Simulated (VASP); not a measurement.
# Hf7SiO15 (a cell with a defect) in VASP: further runs

The runs below take Hf7SiO15 (a cell with a defect) through single point, with PBE.

Everything below comes from runs of VASP 6.6.1. Logs are shortened: lines on timing, memory, paths and dates and some standing lists are left out, and cuts for length are marked.

## 1. The cell of the first run

The cell holds a defect, 23 atoms: a = 7.192 Å, b = 7.352 Å, c = 7.330 Å, α = 58.66°, β = 60.82°, γ = 60.52°.

## 2. Single point, PBE

The input, INCAR:

```
PREC = Accurate
ENCUT = 520
EDIFF = 1E-6
ISMEAR = -1
SIGMA = 0.01
LREAL = False
LASPH = True
NELM = 120
ALGO = Normal
ISIF = 2
LWAVE = False
LCHARG = False
GGA = PE
NELECT = 162.0
NBANDS = 99
GGA_COMPAT = False
```

The input, KPOINTS:

```
Automatic mesh
0
Gamma
  1 1 1
```

The input, POSCAR:

```
Hf7SiO15
1.0
    0.0000000000      5.0697034800      5.1017273300
    5.2943205200      0.0000000000      5.1017273300
    5.2943205200      5.0697034800      0.0000000000
Hf Si O
7 1 15
Direct
    0.2409184664      0.0013736279      0.0123107527
    0.2678000832      0.4905258778      0.9907602856
    0.7617400377      0.9579443792      0.5019322351
    0.1847889418      0.0384368438      0.5104196576
    0.7255018642      0.5065854447      0.0264581638
    0.2779397690      0.4721008601      0.4727203815
    0.7430357752      1.0029405027      0.9875938866
    0.7048072476      0.4943397768      0.5113490625
    0.0705116664      0.3629891287     -0.0454476834
    0.7475507492      0.6206081628      0.2349663527
    0.4349450701      0.5028823628      0.6392829231
    0.9137187035      0.9862165921      0.1584844527
    0.1543314592      0.3687131539      0.3415462215
    0.6570540657      0.8569176432      0.8557156778
    0.3497997096      0.6523409687      0.1325501508
    0.8392283281      0.2007811325      0.6150674274
    0.0887856591      0.8238042833      0.4726477219
    0.6087670848      0.3343945638      0.9630965956
    0.3890858110      0.0440037111      0.1719409014
    0.7353264087      0.6572009588      0.5838655609
    0.3041585439      0.1140640388      0.6747555794
    0.0957624485      0.8153321654      0.8483246463
    0.6052537235      0.2934819478      0.3541939566
```

Potentials or basis: VASP PAW PBE potentials, release 64 (Hf_pv, Si, O).

The run is started by

```sh
> cat potpaw_PBE.64/Hf_pv/POTCAR potpaw_PBE.64/Si/POTCAR potpaw_PBE.64/O/POTCAR > POTCAR
> mpirun -np 1 vasp_gam > vasp.out
```

OUTCAR:

```text
PREC = Accurate
   ENCUT = 520
   EDIFF = 1E-6
   ISMEAR = -1
   LREAL = False
   LASPH = True
   NELM = 120
   ISIF = 2
   GGA = PE
   NELECT = 162.0

 ion  position               nearest neighbor table
   1  0.241  0.001  0.012-  21 2.04  15 2.08  12 2.09  19 2.13   9 2.21  14 2.49  17 2.74   7 3.53
                             3 3.56   6 3.58   5 3.59   4 3.61   2 3.61   6 3.65   7 3.67   5 3.74
   2  0.268  0.491  0.991-  22 2.02  13 2.09  18 2.09   9 2.21  11 2.22  15 2.33  19 2.66   8 3.38
                             5 3.49   6 3.50   4 3.53   7 3.53   1 3.61   5 3.73   4 3.73   1 3.75
   3  0.762  0.958  0.502-  17 2.00  23 2.05  20 2.05  14 2.12  12 2.14  16 2.68  21 2.74   4 3.41
                             5 3.53   1 3.56   6 3.66   7 3.67   7 3.68   6 3.68   5 3.70   1 3.81
   4  0.185  0.038  0.510-  13 2.02  16 2.09  22 2.12  21 2.16  19 2.17  17 2.18   7 3.38   3 3.41
                             6 3.42   8 3.43   2 3.53   1 3.61   2 3.73   1 3.75   3 3.87
   5  0.726  0.507  0.026-   9 2.07  23 2.09  14 2.11  18 2.14  10 2.18  15 2.24  20 2.81   6 3.29
                             8 3.44   2 3.49   3 3.53   7 3.57   1 3.59   3 3.70   2 3.73   1 3.74
   6  0.278  0.472  0.473-  23 2.04  15 2.05  13 2.13  11 2.17  21 2.21  17 2.25   9 2.90   5 3.29
                             8 3.30   4 3.42   2 3.50   1 3.58   1 3.65   3 3.66   3 3.68   2 3.83
   7  0.743  0.003  0.988-  12 2.07  18 2.07  19 2.17  14 2.19  22 2.21  16 2.25  10 2.42   4 3.38
                             8 3.49   1 3.53   2 3.53   5 3.57   1 3.67   3 3.67   3 3.68   5 3.80
   8  0.705  0.494  0.511-  10 1.67  20 1.67  11 1.68  16 1.77   6 3.30   2 3.38   4 3.43   5 3.44
                             7 3.49
   9  0.071  0.363  0.955-   5 2.07   1 2.21   2 2.21   6 2.90
  10  0.748  0.621  0.235-   8 1.67   5 2.18   7 2.42
  11  0.435  0.503  0.639-   8 1.68   6 2.17   2 2.22
  12  0.914  0.986  0.158-   7 2.07   1 2.09   3 2.14
  13  0.154  0.369  0.342-   4 2.02   2 2.09   6 2.13
  14  0.657  0.857  0.856-   5 2.11   3 2.12   7 2.19   1 2.49
  15  0.350  0.652  0.133-   6 2.05   1 2.08   5 2.24   2 2.33
  16  0.839  0.201  0.615-   8 1.77   4 2.09   7 2.25   3 2.68
  17  0.089  0.824  0.473-   3 2.00   4 2.18   6 2.25   1 2.74
  18  0.609  0.334  0.963-   7 2.07   2 2.09   5 2.14
  19  0.389  0.044  0.172-   1 2.13   7 2.17   4 2.17   2 2.66
  20  0.735  0.657  0.584-   8 1.67   3 2.05   5 2.81
  21  0.304  0.114  0.675-   1 2.04   4 2.16   6 2.21   3 2.74
  22  0.096  0.815  0.848-   2 2.02   4 2.12   7 2.21
  23  0.605  0.293  0.354-   6 2.04   3 2.05   5 2.09

  LATTYP: Found a face centered orthorhombic cell.
 ALAT       =    10.1394069600
 B/A-ratio  =     1.0063167107
 C/A-ratio  =     1.0443057549

  Lattice vectors:

 A1 = (  -5.2943205200,   0.0000000000,  -5.1017273300)
 A2 = (  -5.2943205200,   5.0697034800,   0.0000000000)
 A3 = (   0.0000000000,   5.0697034800,  -5.1017273300)

Analysis of symmetry for initial positions (statically):
=====================================================================
 Subroutine PRICEL returns:
 Original cell was already a primitive cell.

 Routine SETGRP: Setting up the symmetry group for a
 face centered orthorhombic supercell.

 Subroutine GETGRP returns: Found  1 space group operations
 (whereof  1 operations were pure point group operations)
 out of a pool of  8 trial point group operations.

The static configuration has the point symmetry C_1 .

Analysis of symmetry for dynamics (positions and initial velocities):
=====================================================================
 Subroutine PRICEL returns:
 Original cell was already a primitive cell.

 Routine SETGRP: Setting up the symmetry group for a
 face centered orthorhombic supercell.

 Subroutine GETGRP returns: Found  1 space group operations
 (whereof  1 operations were pure point group operations)
 out of a pool of  8 trial point group operations.

The dynamic configuration has the point symmetry C_1 .

 Subroutine INISYM returns: Found  1 space group operations
 (whereof  1 operations are pure point group operations),
 and found     1 'primitive' translations

----------------------------------------------------------------------------------------

                                     Primitive cell

  volume of cell :     273.8672

  direct lattice vectors                    reciprocal lattice vectors
     0.000000000  5.069703480  5.101727330    -0.094440825  0.098625097  0.098006022
     5.294320520  0.000000000  5.101727330     0.094440825 -0.098625097  0.098006022
     5.294320520  5.069703480  0.000000000     0.094440825  0.098625097 -0.098006022

  length of vectors
     7.192323347  7.352377270  7.330192572     0.168080813  0.168080813  0.168080813

  position of ions in fractional coordinates (direct lattice)
     0.240918466  0.001373628  0.012310753
     0.267800083  0.490525878  0.990760286
     0.761740038  0.957944379  0.501932235
     0.184788942  0.038436844  0.510419658
     0.725501864  0.506585445  0.026458164
     0.277939769  0.472100860  0.472720381
[... 15 lines left out ...]
     0.095762448  0.815332165  0.848324646
     0.605253723  0.293481948  0.354193957

  ion indices of the primitive-cell ions
   primitive index   ion index
                 1           1
                 2           2
                 3           3
                 4           4
                 5           5
                 6           6
[... 15 lines left out ...]
                22          22
                23          23

----------------------------------------------------------------------------------------

 KPOINTS: Automatic mesh

Automatic generation of k-mesh.
 Grid dimensions read from file:
 generate k-points for:    1    1    1

 Generating k-lattice:

  Cartesian coordinates                     Fractional coordinates (reciprocal lattice)
    -0.094440825  0.098625097  0.098006022     1.000000000 -0.000000000  0.000000000
     0.094440825 -0.098625097  0.098006022    -0.000000000  1.000000000  0.000000000
     0.094440825  0.098625097 -0.098006022     0.000000000  0.000000000  1.000000000

  Length of vectors
     0.168080813  0.168080813  0.168080813

  Shift w.r.t. Gamma in fractional coordinates (k-lattice)
     0.000000000  0.000000000  0.000000000

 Subroutine IBZKPT returns following result:
 ===========================================

 Found      1 irreducible k-points:

 Following reciprocal coordinates:
            Coordinates               Weight
  0.000000  0.000000  0.000000      1.000000
   k-points           NKPTS =      1   k-points in BZ     NKDIM =      1   number of bands    NBANDS=     99
   number of dos      NEDOS =    301   number of ions     NIONS =     23
   total plane-waves  NPLWV = 169344
   dimension x,y,z NGX =    54 NGY =   56 NGZ =   56
   dimension x,y,z NGXF=   108 NGYF=  112 NGZF=  112
   ions per type =               7   1  15
   NGX,Y,Z   is equivalent  to a cutoff of  12.48, 12.66, 12.70 a.u.
   NGXF,Y,Z  is equivalent  to a cutoff of  24.96, 25.32, 25.40 a.u.
 SYSTEM =  unknown system
   PREC   = accura    normal or accurate (medium, high low for compatibility)
   ISTART =      0    job   : 0-new  1-cont  2-samecut
   ICHARG =      2    charge: 1-file 2-atom 10-const
   ISPIN  =      1    spin polarized calculation?
   LNONCOLLINEAR =      F non collinear calculations
   LSORBIT =      F    spin-orbit coupling
   LASPH  =      T    aspherical Exc in radial PAW
   ENCUT  =  520.0 eV  38.22 Ry    6.18 a.u.  13.37 13.67 13.63*2*pi/ulx,y,z
   NELM   =    120;   NELMIN=  2; NELMDL= -5     # of ELM steps
   EDIFF  = 0.1E-05   stopping-criterion for ELM
   LREAL  =      F    real-space projection
[... 7 lines left out ...]
   TEBEG  =    0.0;   TEEND  =   0.0 temperature during run
   PSTRESS=    0.0 pullay stress
   NELECT =     162.0000    total number of electrons
   NUPDOWN=      -1.0000    fix difference up-down
   EMIN   =  10.00;   EMAX   =-10.00  energy-range for DOS
   EFERMI =   0.00;   METHOD = LEGACY
   ISMEAR =    -1;   SIGMA  =   0.01  broadening in eV -4-tet -1-fermi 0-gaus
   EFERMI_NEDOS =   21; number of points for ismear=-14 and -15
   IALGO  =     38    algorithm
   IMIX   =      4    mixing-type and parameters
     AMIX     =   0.40;   BMIX     =  1.00
     AMIX_MAG =   1.60;   BMIX_MAG =  1.00
  volume/ion in A,a.u.               =      11.91        80.35
  Fermi-wavevector in a.u.,A,eV,Ry     =   1.374252  2.596960 25.695549  1.888570
  Thomas-Fermi vector in A             =   2.499696
   LORBIT       =      0    0 simple, 1 ext, 2 COOP (PROOUT), +10 PAW based schemes
   GGA     = PE    functional components
   LHFCALC =     F    Hartree Fock is set to
   AEXX    =    0.0000 exact exchange contribution
   IVDW    =     0    specifies the selected vdW correction
   LEPSILON=     F    determine dielectric tensor
   LRPA    =     F    only Hartree local field effects (RPA)
 non-spin polarized calculation
  energy-cutoff  :      520.00
  volume of cell :      273.87
 maximum number of plane-waves:      3694
 NGX is ok and might be reduce to    54
   NGX = 27   NGY = 27   NGZ = 27

 number of electron     162.0000006 magnetization

 Free energy of the ion-electron system (eV)
  ---------------------------------------------------
  ext. energy  EPLUGINS =         0.00000000
  ---------------------------------------------------
  free energy    TOTEN  =      -234.79246801 eV

  energy without entropy =     -234.79246801  energy(sigma->0) =     -234.79246801

 E-fermi :   3.4568     XC(G=0): -11.0811

 val. band max:        3.2008487002   @ k =   0.0000   0.0000   0.0000
 cond. band min:       6.7460825110   @ k =   0.0000   0.0000   0.0000
 fundamental gap:      3.5452338107
 Fermi energy:         3.4567533510

 k-point     1 :       0.0000    0.0000    0.0000
  band No.  band energies     occupation
      1     -26.7532      2.00000
      2     -26.6569      2.00000
      3     -26.5951      2.00000
      4     -26.5845      2.00000
      5     -26.5622      2.00000
      6     -26.5521      2.00000
[... 85 lines left out ...]
     92       8.6521      0.00000
     93       8.6606      0.00000
 [bands above 93 left out]

------------------------ aborting loop because EDIFF is reached ----------------------------------------

  FORCE on cell =-STRESS in cart. coord.  units (eV):
  Direction    XX          YY          ZZ          XY          YZ          ZX
  --------------------------------------------------------------------------------------
  -------------------------------------------------------------------------------------
  Total      -28.2875357    -22.6824346    -20.6880925      0.3178924      0.3875400     -5.0840669
  in kB     -165.4876808   -132.6967304   -121.0294344      1.8597334      2.2671859    -29.7427973
  external PRESSURE =    -139.7379485 kB  Pullay stress =       0.0000000 kB

 VOLUME and BASIS-vectors are now :
 -----------------------------------------------------------------------------
  energy-cutoff  :      520.00
  volume of cell :      273.87
      direct lattice vectors                 reciprocal lattice vectors
     0.000000000  5.069703480  5.101727330    -0.094440825  0.098625097  0.098006022
     5.294320520  0.000000000  5.101727330     0.094440825 -0.098625097  0.098006022
     5.294320520  5.069703480  0.000000000     0.094440825  0.098625097 -0.098006022

 POSITION                                       TOTAL-FORCE (eV/Angst)
 -----------------------------------------------------------------------------------
      0.07245      1.28380      1.23611        -0.020937     -0.002594     -0.049033
      7.84240      6.38053      3.86877         0.023540      0.028859      0.032928
      7.72905      6.40644      8.77336        -0.049928      0.049162      0.003215
      2.90582      3.52450      1.13884         0.130801     -0.081013     -0.021579
      2.82210      3.81221      6.28577         0.131662      0.014821     -0.075164
      5.00219      3.80562      3.82650        -0.184456      0.005999      0.098931
[... 15 lines left out ...]
      8.80793      4.78624      4.64816        -0.027657     -0.005386      0.001944
      3.42900      4.86412      4.58510        -0.002240     -0.030877     -0.018131
 -----------------------------------------------------------------------------------
    total drift:                               -0.000715     -0.000045      0.000263

  FREE ENERGIE OF THE ION-ELECTRON SYSTEM (eV)
  ---------------------------------------------------
  free  energy   TOTEN  =      -234.7924680114 eV

  energy  without entropy=     -234.7924680114  energy(sigma->0) =     -234.79246801
```

Wall time 44 s (1 thread of Intel Xeon 6975P-C (Granite Rapids), shared host); peak memory 0.4 GiB.

Results:

| Quantity | Value |
| --- | --- |
| Free energy | -234.7925 eV |
| Largest force | 0.209 eV/Å |

Forces in eV/Å, atoms in the order of the input:
```
Hf  -0.021 -0.003 -0.049
Hf   0.024  0.029  0.033
Hf  -0.050  0.049  0.003
Hf   0.131 -0.081 -0.022
Hf   0.132  0.015 -0.075
Hf  -0.184  0.006  0.099
Hf  -0.002 -0.012  0.038
Si  -0.023  0.042 -0.011
O    0.023  0.007 -0.031
O   -0.111 -0.146  0.044
O    0.056 -0.077 -0.146
O    0.009 -0.014  0.012
O   -0.080  0.079  0.037
O   -0.034  0.025  0.024
O    0.028  0.053  0.019
O   -0.087  0.154 -0.027
O    0.037 -0.052 -0.010
O    0.021  0.004 -0.048
O   -0.021 -0.024 -0.009
O    0.131  0.005  0.158
O    0.052 -0.025 -0.022
O   -0.028 -0.005  0.002
O   -0.002 -0.031 -0.018
```

Caveat: the k points lie up to 1.06 Å⁻¹ apart; the cell carries a net charge on a neutralising background, which shifts energy and pressure; the cell is charged against a uniform background, so pressure and absolute levels hang on convention; spin-orbit coupling is left out, which moves the levels of the heavy elements.

## 3. Single point, PBE

The input, INCAR:

```
ALGO = Normal ; EDIFF = 1E-6
ENCUT = 520 ; GGA = PE
GGA_COMPAT = F ; ISIF = 2
ISMEAR = -1 ; LASPH = T
LCHARG = F ; LREAL = F
LWAVE = F ; NBANDS = 99
NELECT = 162.0 ; NELM = 120
PREC = Accurate ; SIGMA = 0.01
```

The input, KPOINTS:

```
k-points
0
Gamma
  1 1 1
```

The input, POSCAR:

```
Hf7SiO15
1.0
    0.0000000000      5.0697034800      5.1017273300
    5.2943205200      0.0000000000      5.1017273300
    5.2943205200      5.0697034800      0.0000000000
Hf Si O
7 1 15
Direct
    0.2265870217      0.0084092693      0.0287273187
    0.2382456815      0.4960830581      0.9953173907
    0.7491193451      0.9686418038      0.4851536305
    0.2214868671      0.0230293368      0.4988359318
    0.7207596748      0.5111377970      0.0016005213
    0.2550511151      0.4844844884      0.4765104081
    0.7472804692      1.0278134185      0.9445486553
    0.6755901575      0.4944041628      0.6243767983
    0.0285230190      0.3573766719      0.0393941681
    0.5662112475      0.7869645601      0.5127550119
    0.4191101432      0.4761585970      0.6591393089
    0.8921879032      0.9967152813      0.1461106918
    0.1871100375      0.3512774189      0.3292945235
    0.6715984489      0.8507394766      0.8514292844
    0.3502143900      0.6646117003      0.1250962489
    0.8381279929      0.2274881501      0.6095807397
    0.0898578121      0.8652879033      0.4324202680
    0.5920187677      0.3811573115      0.9170748174
    0.4101812200      0.0530313053      0.1429919608
    0.8885609663      0.5420194093      0.6452677933
    0.2783412271      0.1286928744      0.6958161412
    0.0740796231      0.8133302103      0.8440851213
    0.6026526420      0.3019247102      0.3390393167
```

Potentials or basis: VASP PAW PBE potentials, release 64 (Hf_pv, Si, O).

The run is started by

```sh
> cat potpaw_PBE.64/Hf_pv/POTCAR potpaw_PBE.64/Si/POTCAR potpaw_PBE.64/O/POTCAR > POTCAR
> mpirun -np 1 vasp_gam > vasp.out
```

Run time: 50 s. Hardware: 1 thread of Intel Xeon 6975P-C (Granite Rapids), shared host; peak memory 0.41 GiB.

The run converged. Its results:

- Free energy: -234.9790 eV
- Largest force: 0.181 eV/Å

Forces on the atoms (eV/Å):
```
Hf   0.022  0.025 -0.046
Hf  -0.040  0.051 -0.011
Hf  -0.068 -0.016  0.055
Hf   0.059 -0.047  0.027
Hf  -0.039 -0.048 -0.082
Hf  -0.155 -0.014 -0.014
Hf  -0.016 -0.041  0.058
Si  -0.011  0.000  0.001
O   -0.003 -0.039  0.048
O    0.120 -0.067  0.091
O    0.040 -0.100 -0.110
O    0.020 -0.005  0.010
O   -0.042  0.049  0.025
O   -0.031  0.043  0.022
O    0.053  0.037  0.020
O   -0.056  0.146 -0.091
O    0.026 -0.045  0.015
O    0.091  0.058 -0.049
O   -0.040 -0.038 -0.015
O    0.058  0.078  0.086
O    0.037 -0.011 -0.019
O   -0.004  0.002 -0.005
O   -0.022 -0.017 -0.017
```

Levels at points of the mesh, in eV from the Fermi level:
```csv
k point,band 79,band 80,band 81,band 82,band 83,band 84
"(0.00, 0.00, 0.00)",-0.66,-0.34,-0.28,3.35,4.11,4.32
```

Caveat: the k points lie up to 1.06 Å⁻¹ apart; the cell carries a net charge on a neutralising background, which shifts energy and pressure; the cell is charged against a uniform background, so pressure and absolute levels hang on convention; spin-orbit coupling is left out, which moves the levels of the heavy elements.
